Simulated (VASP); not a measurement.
# AlN in VASP: single point with PBE+D3(BJ)

Aim: the single point of AlN with PBE+D3(BJ).

Everything below comes from runs of VASP 6.6.1. Logs are shortened: lines on timing, memory, paths and dates and some standing lists are left out, and cuts for length are marked.

## 1. The cell of the first run

The cell holds a slab with vacuum, 4 atoms: a = 3.121 Å, b = 3.121 Å, c = 17.500 Å, α = 90.00°, β = 90.00°, γ = 120.00°.

## 2. Single point, PBE+D3(BJ) (layers slid over each other)

Contents of INCAR:

```
SYSTEM = AlN
PREC     = Accurate       ! precision mode
ENCUT    = 520            ! plane-wave cutoff, eV
EDIFF    = 1E-6           ! SCF threshold, eV
ISMEAR   = 0              ! smearing method
SIGMA    = 0.05           ! smearing width, eV
LREAL    = .FALSE.        ! projectors in reciprocal space
LASPH    = .TRUE.         ! aspherical terms in the spheres
NELM     = 120            ! most SCF steps
ALGO     = Normal         ! electronic algorithm
ISIF     = 2              ! what is computed and relaxed
LWAVE    = .FALSE.        ! write WAVECAR
LCHARG   = .FALSE.        ! write CHGCAR
LDIPOL   = .TRUE.       
IDIPOL   = 3            
DIPOL    = 0.5 0.5 0.381
GGA      = PE             ! functional
IVDW     = 12             ! dispersion correction
NBANDS   = 16             ! bands
GGA_COMPAT= .FALSE.      
NELMDL   = -8
```

Contents of KPOINTS:

```
Automatic mesh
0
G
  9 9 1
  0 0 0
```

Contents of POSCAR:

```
AlN
1.0
    3.1210850460      0.0000000000      0.0000000000
   -1.5605425230      2.7029389372      0.0000000000
    0.0000000000      0.0000000000     17.5000000000
Al N
2 2
Direct
    0.3333333333      0.6666666667      0.2571428571
    0.6666666667      1.3333333333      0.5057142857
    0.6666666667      0.3333333333      0.2571428571
    1.0000000000      1.0000000000      0.5057142857
```

Potentials or basis: VASP PAW PBE potentials, release 64 (Al, N).

Run with:

```sh
$ cat potpaw_PBE.64/Al/POTCAR potpaw_PBE.64/N/POTCAR > POTCAR
$ mpirun -np 1 vasp_std > vasp.out
```

OUTCAR:

```text
SYSTEM = AlN
   PREC = Accurate
   ENCUT = 520
   EDIFF = 1E-6
   ISMEAR = 0
   LREAL = .FALSE.
   LASPH = .TRUE.
   NELM = 120
   ISIF = 2
   GGA = PE
   IVDW = 12
   NELMDL = -8
 IVDW          = 12

 ion  position               nearest neighbor table
   1  0.333  0.667  0.257-   3 1.80   3 1.80   3 1.80
   2  0.667  0.333  0.506-   4 1.80   4 1.80   4 1.80
   3  0.667  0.333  0.257-   1 1.80   1 1.80   1 1.80
   4  0.000  0.000  0.506-   2 1.80   2 1.80   2 1.80

  LATTYP: Found a hexagonal cell.
 ALAT       =     3.1210850460
 C/A-ratio  =     5.6070243976

  Lattice vectors:

 A1 = (   3.1210850460,   0.0000000000,   0.0000000000)
 A2 = (  -1.5605425230,   2.7029389372,   0.0000000000)
 A3 = (   0.0000000000,   0.0000000000,  17.5000000000)

Analysis of symmetry for initial positions (statically):
=====================================================================
 Subroutine PRICEL returns:
 Original cell was already a primitive cell.

 Routine SETGRP: Setting up the symmetry group for a
 hexagonal supercell.

 Subroutine GETGRP returns: Found  6 space group operations
 (whereof  6 operations were pure point group operations)
 out of a pool of 24 trial point group operations.

The static configuration has the point symmetry C_3v.

Analysis of symmetry for dynamics (positions and initial velocities):
=====================================================================
 Subroutine PRICEL returns:
 Original cell was already a primitive cell.

 Routine SETGRP: Setting up the symmetry group for a
 hexagonal supercell.

 Subroutine GETGRP returns: Found  6 space group operations
 (whereof  6 operations were pure point group operations)
 out of a pool of 24 trial point group operations.

The dynamic configuration has the point symmetry C_3v.

 Subroutine INISYM returns: Found  6 space group operations
 (whereof  6 operations are pure point group operations),
 and found     1 'primitive' translations

----------------------------------------------------------------------------------------

                                     Primitive cell

  volume of cell :     147.6318

  direct lattice vectors                    reciprocal lattice vectors
     3.121085046  0.000000000  0.000000000     0.320401394  0.184983831  0.000000000
    -1.560542523  2.702938937  0.000000000     0.000000000  0.369967662  0.000000000
     0.000000000  0.000000000 17.500000000     0.000000000  0.000000000  0.057142857

  length of vectors
[... 84 lines left out ...]
   NELECT =      16.0000    total number of electrons
   NUPDOWN=      -1.0000    fix difference up-down
   EMIN   =  10.00;   EMAX   =-10.00  energy-range for DOS
   EFERMI =   0.00;   METHOD = LEGACY
   ISMEAR =     0;   SIGMA  =   0.05  broadening in eV -4-tet -1-fermi 0-gaus
   EFERMI_NEDOS =   21; number of points for ismear=-14 and -15
   IALGO  =     38    algorithm
   IMIX   =      4    mixing-type and parameters
     AMIX     =   0.40;   BMIX     =  1.00
     AMIX_MAG =   1.60;   BMIX_MAG =  1.00
  volume/ion in A,a.u.               =      36.91       249.07
  Fermi-wavevector in a.u.,A,eV,Ry     =   0.780527  1.474983  8.288984  0.609223
  Thomas-Fermi vector in A             =   1.883857
   LORBIT       =      0    0 simple, 1 ext, 2 COOP (PROOUT), +10 PAW based schemes
   GGA     = PE    functional components
   LHFCALC =     F    Hartree Fock is set to
   AEXX    =    0.0000 exact exchange contribution
   IVDW    =    12    specifies the selected vdW correction
   LEPSILON=     F    determine dielectric tensor
   LRPA    =     F    only Hartree local field effects (RPA)
 non-spin polarized calculation
 Gauss-broadening in eV      SIGMA  =   0.05
  energy-cutoff  :      520.00
  volume of cell :      147.63
 maximum number of plane-waves:      4006
 NGX is ok and might be reduce to    24
   NGX = 11   NGY = 11   NGZ = 65

 dipolmoment           0.000000      0.000000     -0.000036 electrons x Angstroem

 number of electron      15.9999998 magnetization

 dipolmoment           0.000000      0.000000      0.002089 electrons x Angstroem

 Free energy of the ion-electron system (eV)
  ---------------------------------------------------
  ext. energy  EPLUGINS =         0.00000000
  ---------------------------------------------------
  free energy    TOTEN  =       -27.75612088 eV

  energy without entropy =      -27.75612088  energy(sigma->0) =      -27.75612088

 E-fermi :  -1.8246     XC(G=0):  -4.3388

 val. band max:       -2.0798917580   @ k =   0.3333   0.3333   0.0000
 cond. band min:       0.4480341735   @ k =   0.0000   0.0000   0.0000
 fundamental gap:      2.5279259315
 Fermi energy:        -1.8245785273

 k-point     1 :       0.0000    0.0000    0.0000
  band No.  band energies     occupation
      1     -15.8201      2.00000
      2     -15.7709      2.00000
      3      -4.6301      2.00000
      4      -4.1127      2.00000
      5      -2.8277      2.00000
      6      -2.8277      2.00000
[... 205 lines left out ...]
      3      -5.9543      2.00000
      4      -5.9116      2.00000
      5      -5.7288      2.00000
      6      -5.6885      2.00000
[... 8 lines left out ...]
     15       7.0230      0.00000
     16       7.5888      0.00000

------------------------ aborting loop because EDIFF is reached ----------------------------------------

 vacuum level on the upper side and lower side of the slab       (xc-potential included)        -0.098        -0.119

 Edisp (eV)   -0.46648

 E8    (eV) :    -0.1854

  FORCE on cell =-STRESS in cart. coord.  units (eV):
  Direction    XX          YY          ZZ          XY          YZ          ZX
  --------------------------------------------------------------------------------------
  -------------------------------------------------------------------------------------
  Total      -0.07607    -0.07607    -0.47224    -0.00000     0.00000     0.00000
  in kB      -0.82559    -0.82559    -5.12502    -0.00000     0.00000     0.00000
  external pressure =       -2.26 kB  Pullay stress =        0.00 kB

 VOLUME and BASIS-vectors are now :
 -----------------------------------------------------------------------------
  energy-cutoff  :      520.00
  volume of cell :      147.63
      direct lattice vectors                 reciprocal lattice vectors
     3.121085046  0.000000000  0.000000000     0.320401394  0.184983831  0.000000000
    -1.560542523  2.702938937  0.000000000     0.000000000  0.369967662  0.000000000
     0.000000000  0.000000000 17.500000000     0.000000000  0.000000000  0.057142857

 POSITION                                       TOTAL-FORCE (eV/Angst)
 -----------------------------------------------------------------------------------
     -0.00000      1.80196      4.50000        -0.000000     -0.000000      0.094300
      1.56054      0.90098      8.85000         0.000000      0.000000     -0.100529
      1.56054      0.90098      4.50000         0.000000      0.000000      0.006809
      0.00000      0.00000      8.85000        -0.000000      0.000000     -0.000580
 -----------------------------------------------------------------------------------
    total drift:                               -0.000001      0.000001     -0.000059

  FREE ENERGIE OF THE ION-ELECTRON SYSTEM (eV)
  ---------------------------------------------------
  free  energy   TOTEN  =       -28.2225995741 eV

  energy  without entropy=      -28.2225995741  energy(sigma->0) =      -28.22259957

 vacuum level on the upper side and lower side of the slab         3.126         3.104
```

stdout:

```text
POSCAR found type information on POSCAR AlN
 POSCAR found :  2 types and       4 ions
 scaLAPACK will be used
 LDA part: xc-table for (Slater+PW92), standard interpolation
 POSCAR, INCAR and KPOINTS ok, starting setup
 FFT: planning ... GRIDC
 FFT: planning ... GRID_SOFT
 FFT: planning ... GRID
 WAVECAR not read
 entering main loop
```

Wall time 53 s (1 thread of Intel Xeon 8481C, shared host); peak memory 0.27 GiB.

What came out:

```yaml
Free_energy: -28.2226 eV
Largest_force: 0.101 eV/Å
Band_gap_on_the_k_mesh: 2.53 eV (least direct gap 3.23 eV)
Dispersion_energy_per_atom: -0.117 eV
```

Forces on the atoms (eV/Å):
```
Al   0.000  0.000  0.094
Al   0.000  0.000 -0.101
N    0.000  0.000  0.007
N    0.000  0.000 -0.001
```

Levels at points of the mesh, in eV from the valence-band top:
| k point | band 4 | band 5 | band 6 | band 7 | band 8 | band 9 | band 10 | band 11 | band 12 | band 13 |
| --- | --- | --- | --- | --- | --- | --- | --- | --- | --- | --- |
| (0.00, 0.00, 0.00) | -2.03 | -0.75 | -0.75 | -0.71 | -0.71 | 2.53 | 3.64 | 4.95 | 5.87 | 6.27 |

Caveat: the cell differs from its parent crystal (layers slid over each other).
